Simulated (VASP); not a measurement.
## Co: single point with PBE

The system is Co.

```
CELL_PARAMETERS angstrom
2.45839 0.00000 0.00000
-1.22920 2.12903 0.00000
0.00000 0.00000 3.96069
ATOMIC_POSITIONS crystal
Co 0.33333 0.66667 0.25000
Co 0.66667 0.33333 0.75000
```

```yaml
Program: VASP 6.6.1
Task: single point
Functional: PBE
Potentials_or_basis: VASP PAW PBE potentials, release 64 (Co)
Cutoff: 600 eV
k_mesh: 15 × 15 × 8
Occupations: fermi-dirac, width 0.3 eV
Spin: no spin polarisation
```

```yaml
Pressure: 4.1 GPa
Band_gap_on_the_k_mesh: zero (band 9 reaches 11.27 eV, above the bottom of band 10 at 9.71 eV)
```

Stress tensor (GPa, compression positive):
```
4.06 0.00 0.00
0.00 4.06 0.00
0.00 0.00 4.22
```

Levels at points of the mesh, in eV from the Fermi level:
```tsv
k point	band 7	band 8	band 9	band 10	band 11	band 12
(0.00, 0.00, 0.00)	-1.48	-1.10	-1.10	-0.03	0.14	0.14
(0.00, 0.00, 0.50)	-1.93	-1.93	-0.20	-0.20	-0.20	-0.20
```

Run time: 33 s on 1 thread of AMD EPYC 9R45 (Zen 5) (shared host), peak memory 0.14 GiB.

Caveat: the run has no spin polarisation. Spin polarisation is off, so any magnetic state and its effect on volume and gap are missing.
